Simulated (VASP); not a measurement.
# LiH (Pm-3m) in VASP: single point with PBE

Aim: the single point of LiH with PBE.

Everything below comes from runs of VASP 6.6.1. Logs are shortened: lines on timing, memory, paths and dates and some standing lists are left out, and cuts for length are marked.

### 1 The cell of the first run

It takes space group Pm-3m (No. 221, cubic). The conventional cell has a = 2.502 Å, b = 2.502 Å, c = 2.502 Å, α = 90.00°, β = 90.00°, γ = 90.00°. Within 2.9 Å of Li (site symmetry m-3m) lie 8 H at 2.17 Å and 6 Li at 2.50 Å. Within 2.9 Å of H (site symmetry m-3m) lie 8 Li at 2.17 Å and 6 H at 2.50 Å.

### 2 Single point, PBE

The input, INCAR:

```
SYSTEM = LiH
PREC = Accurate ; ENCUT = 750
EDIFF = 1E-6 ; ISMEAR = 0
SIGMA = 0.01 ; LREAL = .False.
LASPH = .True. ; NELM = 120
ALGO = Normal ; ISIF = 2
LWAVE = .False. ; LCHARG = .True.
GGA = PE ; LELF = .True.
LVHAR = .True. ; NBANDS = 9
GGA_COMPAT = .False.
```

The input, KPOINTS:

```
regular mesh
0
Gamma
  4 4 4
  0 0 0
```

The input, POSCAR:

```
LiH
1.0
    2.5016587112      0.0000000000      0.0000000000
    0.0000000000      2.5016587112      0.0000000000
    0.0000000000      0.0000000000      2.5016587112
Li H
1 1
Direct
    0.0000000000      0.0000000000      0.0000000000
    0.5000000000      0.5000000000      0.5000000000
```

Potentials or basis: VASP PAW PBE potentials, release 64 (Li_sv, H).

Launch:

```
> cat potpaw_PBE.64/Li_sv/POTCAR potpaw_PBE.64/H/POTCAR > POTCAR
> mpirun -np 1 vasp_std > vasp.out
```

OUTCAR:

```text
SYSTEM = LiH
   PREC = Accurate
   ENCUT = 750
   EDIFF = 1E-6
   ISMEAR = 0
   LREAL = .False.
   LASPH = .True.
   NELM = 120
   ISIF = 2
   GGA = PE

 ion  position               nearest neighbor table
   1  0.000  0.000  0.000-
   2  0.500  0.500  0.500-

  LATTYP: Found a simple cubic cell.
 ALAT       =     2.5016587112

  Lattice vectors:

 A1 = (   2.5016587112,   0.0000000000,   0.0000000000)
 A2 = (   0.0000000000,   2.5016587112,   0.0000000000)
 A3 = (   0.0000000000,   0.0000000000,   2.5016587112)

Analysis of symmetry for initial positions (statically):
=====================================================================
 Subroutine PRICEL returns:
 Original cell was already a primitive cell.

 Routine SETGRP: Setting up the symmetry group for a
 simple cubic supercell.

 Subroutine GETGRP returns: Found 48 space group operations
 (whereof 48 operations were pure point group operations)
 out of a pool of 48 trial point group operations.

The static configuration has the point symmetry O_h .

Analysis of symmetry for dynamics (positions and initial velocities):
=====================================================================
 Subroutine PRICEL returns:
 Original cell was already a primitive cell.

 Routine SETGRP: Setting up the symmetry group for a
 simple cubic supercell.

 Subroutine GETGRP returns: Found 48 space group operations
 (whereof 48 operations were pure point group operations)
 out of a pool of 48 trial point group operations.

The dynamic configuration has the point symmetry O_h .

 Subroutine INISYM returns: Found 48 space group operations
 (whereof 48 operations are pure point group operations),
 and found     1 'primitive' translations

----------------------------------------------------------------------------------------

                                     Primitive cell

  volume of cell :      15.6561

  direct lattice vectors                    reciprocal lattice vectors
     2.501658711  0.000000000  0.000000000     0.399734782  0.000000000  0.000000000
     0.000000000  2.501658711  0.000000000     0.000000000  0.399734782  0.000000000
     0.000000000  0.000000000  2.501658711     0.000000000  0.000000000  0.399734782

  length of vectors
     2.501658711  2.501658711  2.501658711     0.399734782  0.399734782  0.399734782

  position of ions in fractional coordinates (direct lattice)
     0.000000000  0.000000000  0.000000000
     0.500000000  0.500000000  0.500000000

  ion indices of the primitive-cell ions
   primitive index   ion index
                 1           1
                 2           2

----------------------------------------------------------------------------------------

 KPOINTS: regular mesh

Automatic generation of k-mesh.
 Grid dimensions read from file:
 generate k-points for:    4    4    4

 Generating k-lattice:

  Cartesian coordinates                     Fractional coordinates (reciprocal lattice)
     0.099933696  0.000000000  0.000000000     0.250000000  0.000000000  0.000000000
     0.000000000  0.099933696  0.000000000     0.000000000  0.250000000  0.000000000
     0.000000000  0.000000000  0.099933696     0.000000000  0.000000000  0.250000000

  Length of vectors
     0.099933696  0.099933696  0.099933696

  Shift w.r.t. Gamma in fractional coordinates (k-lattice)
     0.000000000  0.000000000  0.000000000

 Subroutine IBZKPT returns following result:
 ===========================================

 Found     10 irreducible k-points:

 Following reciprocal coordinates:
            Coordinates               Weight
  0.000000  0.000000  0.000000      1.000000
  0.250000  0.000000  0.000000      6.000000
  0.500000  0.000000  0.000000      3.000000
  0.250000  0.250000  0.000000     12.000000
  0.500000  0.250000  0.000000     12.000000
  0.500000  0.500000  0.000000      3.000000
  0.250000  0.250000  0.250000      8.000000
  0.500000  0.250000  0.250000     12.000000
  0.500000  0.500000  0.250000      6.000000
  0.500000  0.500000  0.500000      1.000000
   k-points           NKPTS =     10   k-points in BZ     NKDIM =     10   number of bands    NBANDS=      9
   number of dos      NEDOS =    301   number of ions     NIONS =      2
   total plane-waves  NPLWV =  13824
   dimension x,y,z NGX =    24 NGY =   24 NGZ =   24
   dimension x,y,z NGXF=    48 NGYF=   48 NGZF=   48
   ions per type =               1   1
   NGX,Y,Z   is equivalent  to a cutoff of  15.95, 15.95, 15.95 a.u.
   NGXF,Y,Z  is equivalent  to a cutoff of  31.90, 31.90, 31.90 a.u.
 SYSTEM =  LiH
   PREC   = accura    normal or accurate (medium, high low for compatibility)
   ISTART =      0    job   : 0-new  1-cont  2-samecut
   ICHARG =      2    charge: 1-file 2-atom 10-const
   ISPIN  =      1    spin polarized calculation?
   LNONCOLLINEAR =      F non collinear calculations
   LSORBIT =      F    spin-orbit coupling
   LASPH  =      T    aspherical Exc in radial PAW
   ENCUT  =  750.0 eV  55.12 Ry    7.42 a.u.   5.59  5.59  5.59*2*pi/ulx,y,z
   NELM   =    120;   NELMIN=  2; NELMDL= -5     # of ELM steps
   EDIFF  = 0.1E-05   stopping-criterion for ELM
   LREAL  =      F    real-space projection
   EDIFFG = 0.1E-04   stopping-criterion for IOM
   NSW    =      0    number of steps for IOM
   IBRION =     -1    ionic relax: 0-MD 1-quasi-New 2-CG
   NFREE  =      0    steps in history (QN), initial steepest desc. (CG)
   ISIF   =      2    stress and relaxation
   ISYM   =      2    0-nonsym 1-usesym 2-fastsym
   POTIM  = 0.5000    time-step for ionic-motion
   TEBEG  =    0.0;   TEEND  =   0.0 temperature during run
   PSTRESS=    0.0 pullay stress
   NELECT =       4.0000    total number of electrons
   NUPDOWN=      -1.0000    fix difference up-down
   EMIN   =  10.00;   EMAX   =-10.00  energy-range for DOS
   EFERMI =   0.00;   METHOD = LEGACY
   ISMEAR =     0;   SIGMA  =   0.01  broadening in eV -4-tet -1-fermi 0-gaus
   EFERMI_NEDOS =   21; number of points for ismear=-14 and -15
   IALGO  =     38    algorithm
   IMIX   =      4    mixing-type and parameters
     AMIX     =   0.40;   BMIX     =  1.00
     AMIX_MAG =   1.60;   BMIX_MAG =  1.00
  volume/ion in A,a.u.               =       7.83        52.83
  Fermi-wavevector in a.u.,A,eV,Ry     =   1.038804  1.963054 14.682222  1.079113
  Thomas-Fermi vector in A             =   2.173305
   LORBIT       =      0    0 simple, 1 ext, 2 COOP (PROOUT), +10 PAW based schemes
   GGA     = PE    functional components
   LHFCALC =     F    Hartree Fock is set to
   AEXX    =    0.0000 exact exchange contribution
   IVDW    =     0    specifies the selected vdW correction
   LEPSILON=     F    determine dielectric tensor
   LRPA    =     F    only Hartree local field effects (RPA)
 non-spin polarized calculation
 Gauss-broadening in eV      SIGMA  =   0.01
  energy-cutoff  :      750.00
  volume of cell :       15.66
 maximum number of plane-waves:       743
 NGX is ok and might be reduce to    24
   NGX = 11   NGY = 11   NGZ = 11

 number of electron       4.0000000 magnetization

 Free energy of the ion-electron system (eV)
  ---------------------------------------------------
  ext. energy  EPLUGINS =         0.00000000
  ---------------------------------------------------
  free energy    TOTEN  =        -5.57269623 eV

  energy without entropy =       -5.57269623  energy(sigma->0) =       -5.57269623

 E-fermi :   3.8832     XC(G=0):  -8.6339

 val. band max:        3.6523805259   @ k =   0.5000   0.5000   0.5000
 cond. band min:       4.2916144738   @ k =   0.5000   0.0000   0.0000
 fundamental gap:      0.6392339479
 Fermi energy:         3.8832093147

 k-point     1 :       0.0000    0.0000    0.0000
  band No.  band energies     occupation
      1     -44.6427      2.00000
      2      -5.2393      2.00000
      3      15.5251      0.00000
      4      15.5251      0.00000
      5      15.5251      0.00000
      6      16.1746      0.00000
      7      18.6948      0.00000
      8      18.6948      0.00000
      9      35.2682      0.00000

 k-point     2 :       0.2500    0.0000    0.0000
  band No.  band energies     occupation
      1     -44.6162      2.00000
      2      -4.3409      2.00000
      3       8.1815      0.00000
      4      15.7366      0.00000
      5      16.9118      0.00000
      6      16.9118      0.00000
      7      20.1843      0.00000
      8      28.4453      0.00000
      9      29.0087      0.00000

 k-point     3 :       0.5000    0.0000    0.0000
  band No.  band energies     occupation
      1     -44.5895      2.00000
      2      -2.9823      2.00000
      3       4.2916      0.00000
      4      15.0431      0.00000
      5      19.7985      0.00000
      6      19.7985      0.00000
      7      23.4109      0.00000
      8      23.4109      0.00000
      9      24.0718      0.00000

 k-point     4 :       0.2500    0.2500    0.0000
  band No.  band energies     occupation
      1     -44.5910      2.00000
      2      -3.3087      2.00000
      3       8.0617      0.00000
      4       9.9448      0.00000
      5      16.1121      0.00000
      6      18.2732      0.00000
      7      23.7022      0.00000
      8      28.5988      0.00000
      9      29.0352      0.00000

 k-point     5 :       0.5000    0.2500    0.0000
  band No.  band energies     occupation
      1     -44.5658      2.00000
      2      -1.6515      2.00000
      3       4.6667      0.00000
      4      10.1451      0.00000
      5      15.0184      0.00000
      6      21.0062      0.00000
      7      21.9588      0.00000
      8      24.9011      0.00000
      9      29.4007      0.00000

 k-point     6 :       0.5000    0.5000    0.0000
  band No.  band energies     occupation
      1     -44.5419      2.00000
      2       0.9613      2.00000
      3       5.1105      0.00000
      4       5.1105      0.00000
      5      12.6624      0.00000
      6      23.0007      0.00000
      7      24.4394      0.00000
      8      28.1254      0.00000
      9      28.1257      0.00000

 k-point     7 :       0.2500    0.2500    0.2500
  band No.  band energies     occupation
      1     -44.5671      2.00000
      2      -2.2058      2.00000
      3       9.5109      0.00000
      4       9.5109      0.00000
      5      10.1517      0.00000
      6      21.5778      0.00000
      7      21.6361      0.00000
      8      21.6361      0.00000
      9      31.2404      0.00000

 k-point     8 :       0.5000    0.2500    0.2500
  band No.  band energies     occupation
      1     -44.5430      2.00000
      2      -0.3630      2.00000
      3       5.4724      0.00000
      4       9.9102      0.00000
      5      12.8787      0.00000
      6      15.3464      0.00000
      7      20.4716      0.00000
      8      24.9247      0.00000
      9      25.3561      0.00000

 k-point     9 :       0.5000    0.5000    0.2500
  band No.  band energies     occupation
      1     -44.5202      2.00000
      2       2.0380      2.00000
      3       6.5651      0.00000
      4       6.5651      0.00000
      5      11.1562      0.00000
      6      16.7882      0.00000
      7      18.7218      0.00000
      8      18.7218      0.00000
      9      24.1706      0.00000

 k-point    10 :       0.5000    0.5000    0.5000
  band No.  band energies     occupation
      1     -44.4983      2.00000
      2       3.6524      2.00000
      3       9.9772      0.00000
      4       9.9772      0.00000
      5       9.9772      0.00000
      6      12.3573      0.00000
      7      12.3573      0.00000
      8      12.3573      0.00000
      9      24.9757      0.00000

------------------------ aborting loop because EDIFF is reached ----------------------------------------

  FORCE on cell =-STRESS in cart. coord.  units (eV):
  Direction    XX          YY          ZZ          XY          YZ          ZX
  --------------------------------------------------------------------------------------
  -------------------------------------------------------------------------------------
  Total        0.1212668      0.1212668      0.1212668     -0.0000000     -0.0000000     -0.0000000
  in kB       12.4099033     12.4099033     12.4099033     -0.0000000     -0.0000000     -0.0000000
  external PRESSURE =      12.4099033 kB  Pullay stress =       0.0000000 kB

 VOLUME and BASIS-vectors are now :
 -----------------------------------------------------------------------------
  energy-cutoff  :      750.00
  volume of cell :       15.66
      direct lattice vectors                 reciprocal lattice vectors
     2.501658711  0.000000000  0.000000000     0.399734782  0.000000000  0.000000000
     0.000000000  2.501658711  0.000000000     0.000000000  0.399734782  0.000000000
     0.000000000  0.000000000  2.501658711     0.000000000  0.000000000  0.399734782

 POSITION                                       TOTAL-FORCE (eV/Angst)
 -----------------------------------------------------------------------------------
      0.00000      0.00000      0.00000         0.000000      0.000000      0.000000
      1.25083      1.25083      1.25083         0.000000      0.000000      0.000000
 -----------------------------------------------------------------------------------
    total drift:                                0.000000      0.000000     -0.000000

  FREE ENERGIE OF THE ION-ELECTRON SYSTEM (eV)
  ---------------------------------------------------
  free  energy   TOTEN  =        -5.5726962322 eV

  energy  without entropy=       -5.5726962322  energy(sigma->0) =       -5.57269623
```

Wall time 2.1 s (1 thread of Intel Xeon 6975P-C (Granite Rapids), shared host); peak memory 0.13 GiB.

Results:

- Free energy: -5.5727 eV
- Pressure: 1.2 GPa
- Band gap on the k mesh: 0.64 eV (least direct gap 4.15 eV)

Caveat: the k points lie up to 0.63 Å⁻¹ apart. A k mesh can miss the band edges.
